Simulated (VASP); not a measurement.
# CoC4N6 (Pnnm) in VASP: settings compared, part 2 of 2

VASP 6.6.1.

## 3. Electric field gradients, PBE+U, collinear spin, antiferromagnetic start

INCAR

```
PREC = Accurate
ENCUT = 520
EDIFF = 1E-8
ISMEAR = -1
SIGMA = 0.02
LREAL = Auto
LASPH = T
NELM = 150
ALGO = Normal
ISIF = 2
LWAVE = F
LCHARG = F
ISPIN = 2
MAGMOM = 3 -3 0 0 0 0 0 0 0 0 0 0 0 0 0 0 0 0 0 0 0 0
LORBIT = 11
LMAXMIX = 4
LDAU = T
LDAUTYPE = 2
LDAUL = 2 -1 -1
LDAUU = 3.4 0 0
LDAUJ = 0 0 0
LDAUPRINT = 1
GGA = PE
LEFG = T
NBANDS = 76
KPAR = 4
```

KPOINTS

```
Automatic mesh
0
Gamma
  5 4 4
```

POSCAR

```
CoC4N6
1.0
    5.9748000000      0.0000000000      0.0000000000
    0.0000000000      7.0433000000      0.0000000000
    0.0000000000      0.0000000000      7.4039000000
Co C N
2 8 12
Direct
    0.0000000000      0.0000000000      0.0000000000
    0.5000000000      0.5000000000      0.5000000000
    0.2479596218      0.8400992731      0.6533800086
    0.7520403782      0.1599007269      0.6533800086
    0.2520403782      0.3400992731      0.8466199914
    0.7479596218      0.6599007269      0.8466199914
    0.7520403782      0.1599007269      0.3466199914
    0.2479596218      0.8400992731      0.3466199914
    0.7479596218      0.6599007269      0.1533800086
    0.2520403782      0.3400992731      0.1533800086
    0.1971564213      0.8955517882      0.7966968542
    0.8028435787      0.1044482118      0.7966968542
    0.3028435787      0.3955517882      0.7033031458
    0.6971564213      0.6044482118      0.7033031458
    0.8028435787      0.1044482118      0.2033031458
    0.1971564213      0.8955517882      0.2033031458
    0.6971564213      0.6044482118      0.2966968542
    0.3028435787      0.3955517882      0.2966968542
    0.1853675531      0.2664940026      0.0000000000
    0.8146324469      0.7335059974      0.0000000000
    0.3146324469      0.7664940026      0.5000000000
    0.6853675531      0.2335059974      0.5000000000
```

Potentials or basis: VASP PAW PBE potentials, release 64 (Co, C, N).

Started as:

```bash
> cat potpaw_PBE.64/Co/POTCAR potpaw_PBE.64/C/POTCAR potpaw_PBE.64/N/POTCAR > POTCAR
> mpirun -np 4 vasp_std > vasp.out
```

OUTCAR:

```text
PREC = Accurate
   ENCUT = 520
   EDIFF = 1E-8
   ISMEAR = -1
   LREAL = Auto
   LASPH = T
   NELM = 150
   ISIF = 2
   ISPIN = 2
   LORBIT = 11
   GGA = PE

 ion  position               nearest neighbor table
   1  0.000  0.000  0.000-  11 2.05  12 2.05  15 2.05  16 2.05  19 2.18  20 2.18
   2  0.500  0.500  0.500-  13 2.05  14 2.05  17 2.05  18 2.05  21 2.18  22 2.18
   3  0.248  0.840  0.653-  11 1.17  21 1.31
   4  0.752  0.160  0.653-  12 1.17  22 1.31
   5  0.252  0.340  0.847-  13 1.17  19 1.31
   6  0.748  0.660  0.847-  14 1.17  20 1.31
   7  0.752  0.160  0.347-  15 1.17  22 1.31
   8  0.248  0.840  0.347-  16 1.17  21 1.31
[... 8 lines left out ...]
  17  0.697  0.604  0.297-   9 1.17   2 2.05
  18  0.303  0.396  0.297-  10 1.17   2 2.05
  19  0.185  0.266  0.000-   5 1.31  10 1.31   1 2.18
  20  0.815  0.734  0.000-   6 1.31   9 1.31   1 2.18
  21  0.315  0.766  0.500-   3 1.31   8 1.31   2 2.18
  22  0.685  0.234  0.500-   4 1.31   7 1.31   2 2.18

  LATTYP: Found a simple orthorhombic cell.
 ALAT       =     5.9748000000
 B/A-ratio  =     1.1788344380
 C/A-ratio  =     1.2391879226

  Lattice vectors:

 A1 = (   5.9748000000,   0.0000000000,   0.0000000000)
 A2 = (   0.0000000000,   7.0433000000,   0.0000000000)
 A3 = (   0.0000000000,   0.0000000000,   7.4039000000)

Analysis of symmetry for initial positions (statically):
=====================================================================
 Subroutine PRICEL returns:
 Original cell was already a primitive cell.

 Routine SETGRP: Setting up the symmetry group for a
 simple orthorhombic supercell.

 Subroutine GETGRP returns: Found  8 space group operations
 (whereof  4 operations were pure point group operations)
 out of a pool of  8 trial point group operations.

The static configuration has the point symmetry C_2h.
 The point group associated with its full space group is D_2h.

[... 3708 lines left out ...]
 -----------------------------------------------------------------------------------
    total drift:                               -0.000000     -0.000000      0.000000

  FREE ENERGIE OF THE ION-ELECTRON SYSTEM (eV)
  ---------------------------------------------------
  free  energy   TOTEN  =      -177.1172572927 eV

  energy  without entropy=     -177.1172572927  energy(sigma->0) =     -177.11725729

 Electric field gradients (V/A^2)
---------------------------------------------------------------------
 ion       V_xx      V_yy      V_zz      V_xy      V_xz      V_yz
---------------------------------------------------------------------
   1     115.431    -0.868  -114.563    59.817    -0.000     0.000
   2     115.431    -0.868  -114.563   -59.817     0.000     0.000
   3      15.628    13.605   -29.233     4.233    14.330   -16.034
   4      15.628    13.605   -29.233     4.233   -14.330    16.034
   5      15.628    13.605   -29.233    -4.233    14.330    16.034
   6      15.628    13.605   -29.233    -4.233   -14.330   -16.034
[... 14 lines left out ...]
  21     -44.505   -28.163    72.668   -24.858     0.000    -0.000
  22     -44.505   -28.163    72.668   -24.858    -0.000     0.000
---------------------------------------------------------------------

 Electric field gradients after diagonalization (V/A^2)
 (convention: |V_zz| > |V_xx| > |V_yy|)
----------------------------------------------------------------------
 ion       V_xx      V_yy      V_zz     asymmetry (V_yy - V_xx)/ V_zz
----------------------------------------------------------------------
   1    -114.563   -26.142   140.705       0.628
   2    -114.563   -26.142   140.705       0.628
   3      19.969    18.707   -38.676       0.033
   4      19.969    18.707   -38.676       0.033
   5      19.969    18.707   -38.676       0.033
   6      19.969    18.707   -38.676       0.033
[... 14 lines left out ...]
  21     -62.501   -10.168    72.668       0.720
  22     -62.501   -10.168    72.668       0.720
----------------------------------------------------------------------

           NMR quadrupolar parameters

 Cq : quadrupolar parameter    Cq=e*Q*V_zz/h
 eta: asymmetry parameters     (V_yy - V_xx)/ V_zz
 Q  : nuclear electric quadrupole moment in mb (millibarn)
----------------------------------------------------------------------
 ion       Cq(MHz)       eta       Q (mb)
----------------------------------------------------------------------
   1       0.340       0.628       1.000
   2       0.340       0.628       1.000
   3      -0.094       0.033       1.000
   4      -0.094       0.033       1.000
   5      -0.094       0.033       1.000
   6      -0.094       0.033       1.000
[... 14 lines left out ...]
  21       0.176       0.720       1.000
  22       0.176       0.720       1.000
----------------------------------------------------------------------

 total charge

# of ion       s       p       d       tot
------------------------------------------
    1        0.317   0.439   7.097   7.853
    2        0.317   0.439   7.097   7.853
    3        0.919   1.802   0.000   2.722
    4        0.919   1.802   0.000   2.722
    5        0.919   1.802   0.000   2.722
    6        0.919   1.802   0.000   2.722
[... 14 lines left out ...]
   21        1.222   2.752   0.000   3.973
   22        1.222   2.752   0.000   3.973
--------------------------------------------------
tot         23.243  46.978  14.193  84.413

 magnetization (x)

# of ion       s       p       d       tot
------------------------------------------
    1        0.012   0.012   2.679   2.703
    2       -0.012  -0.012  -2.679  -2.703
    3        0.004   0.005   0.000   0.009
    4        0.004   0.005   0.000   0.009
    5       -0.004  -0.005   0.000  -0.009
    6       -0.004  -0.005   0.000  -0.009
[... 14 lines left out ...]
   21       -0.006  -0.011   0.000  -0.017
   22       -0.006  -0.011   0.000  -0.017
--------------------------------------------------
tot          0.000   0.000   0.000   0.000
```

stdout:

```text
POSCAR found type information on POSCAR CoC N
 POSCAR found :  3 types and      22 ions
 scaLAPACK will be used
 LDA part: xc-table for (Slater+PW92), standard interpolation
 POSCAR, INCAR and KPOINTS ok, starting setup
 FFT: planning ... GRIDC
 FFT: planning ... GRID_SOFT
 FFT: planning ... GRID
 WAVECAR not read
 entering main loop
ion   1

ion   2

ion   3
     0.0000266    -4.7770366    15.9220100    22.9484688   -13.3523562    -1.2193620
     0.0000367    -4.7770366    15.9220100    22.9484687   -13.3523562    -1.2193620
     0.0000505    -4.7770366    15.9220099    22.9484686   -13.3523561    -1.2193620
     0.0000695    -4.7770365    15.9220097    22.9484683   -13.3523560    -1.2193619

     0.0000266    -6.7807135    22.4248628    33.3334810   -19.1195763    -1.7199429
     0.0000367    -6.7807132    22.4248618    33.3334795   -19.1195754    -1.7199428
     0.0000505    -6.7807127    22.4248602    33.3334768   -19.1195739    -1.7199427
     0.0000695    -6.7807118    22.4248573    33.3334722   -19.1195714    -1.7199424
[... 106 lines left out ...]
     0.0000281    -5.3792312   -31.4810928    30.1036420   -21.7155881     1.9444008
     0.0000381    -5.3792305   -31.4810901    30.1036396   -21.7155863     1.9444005
     0.0000517    -5.3792293   -31.4810856    30.1036356   -21.7155834     1.9444002
     0.0000701    -5.3792274   -31.4810783    30.1036290   -21.7155785     1.9443996

ion  14
     0.0000281    -1.6393587    17.0983987
```

Run time: 12 min. Hardware: 4 MPI ranks of AMD EPYC 9R45 (Zen 5), shared host; peak memory 1 GiB.

What came out:

* Free energy: -177.1173 eV
* Pressure: 2.2 GPa
* Largest force: 0.275 eV/Å
* Band gap on the k mesh: 2.61 eV (least direct gap 2.63 eV)
* Net moment: 0.00 μB per cell
* Site moments: Co +2.70, -2.70; C +0.01, -0.01 (each value once); N +0.02, -0.02 (each value once) μB
* Largest electric field gradient by atom: Co +140.7; C -38.7; N -38.0, +72.7 (each value once) V/Å²
* Valence electrons inside the program's atomic spheres: Co 7.85; C 2.72; N 3.88, 3.97 (each value once)

Forces on the atoms (eV/Å):
```
Co   0.000  0.000  0.000
Co   0.000  0.000  0.000
C    0.069 -0.092 -0.176
C   -0.069  0.092 -0.176
C   -0.069 -0.092  0.176
C    0.069  0.092  0.176
C   -0.069  0.092  0.176
C    0.069 -0.092  0.176
C    0.069  0.092 -0.176
C   -0.069 -0.092 -0.176
N    0.100 -0.035 -0.032
N   -0.100  0.035 -0.032
N   -0.100 -0.035  0.032
N    0.100  0.035  0.032
N   -0.100  0.035  0.032
N    0.100 -0.035  0.032
N    0.100  0.035 -0.032
N   -0.100 -0.035 -0.032
N    0.141  0.236  0.000
N   -0.141 -0.236  0.000
N   -0.141  0.236  0.000
N    0.141 -0.236  0.000
```

Stress tensor (GPa, compression positive):
```
2.02 0.00 0.00
0.00 2.09 0.00
0.00 0.00 2.44
```

Electric field gradients, principal values (V/Å²):
| atom | least | middle | greatest (by size) |
| --- | --- | --- | --- |
| 1 Co | -26.142 | -114.563 | 140.705 |
| 2 Co | -26.142 | -114.563 | 140.705 |
| 3 C | 18.707 | 19.969 | -38.676 |
| 4 C | 18.707 | 19.969 | -38.676 |
| 5 C | 18.707 | 19.969 | -38.676 |
| 6 C | 18.707 | 19.969 | -38.676 |
| 7 C | 18.707 | 19.969 | -38.676 |
| 8 C | 18.707 | 19.969 | -38.676 |
| 9 C | 18.707 | 19.969 | -38.676 |
| 10 C | 18.707 | 19.969 | -38.676 |
| 11 N | 2.613 | 35.353 | -37.966 |
| 12 N | 2.613 | 35.353 | -37.966 |
| 13 N | 2.613 | 35.353 | -37.966 |
| 14 N | 2.613 | 35.353 | -37.966 |
| 15 N | 2.613 | 35.353 | -37.966 |
| 16 N | 2.613 | 35.353 | -37.966 |
| 17 N | 2.613 | 35.353 | -37.966 |
| 18 N | 2.613 | 35.353 | -37.966 |
| 19 N | -10.168 | -62.501 | 72.668 |
| 20 N | -10.168 | -62.501 | 72.668 |
| 21 N | -10.168 | -62.501 | 72.668 |
| 22 N | -10.168 | -62.501 | 72.668 |

Eigenvalues of the final occupation matrices:
| site | spin | trace | eigenvalues |
| --- | --- | --- | --- |
| site 1 d | 1 | 4.90 | 0.95 0.95 0.96 1.01 1.03 |
| site 1 d | 2 | 2.22 | 0.04 0.14 0.16 0.94 0.94 |
| site 2 d | 1 | 2.22 | 0.04 0.14 0.16 0.94 0.94 |
| site 2 d | 2 | 4.90 | 0.95 0.95 0.96 1.01 1.03 |

Caveat: the antiferromagnetic order is the one typed at the start, and another may lie lower; without QUAD_EFG the Cq values of the log hold for a quadrupole moment of 1 mb, not for the nuclei. A k mesh can miss the band edges.
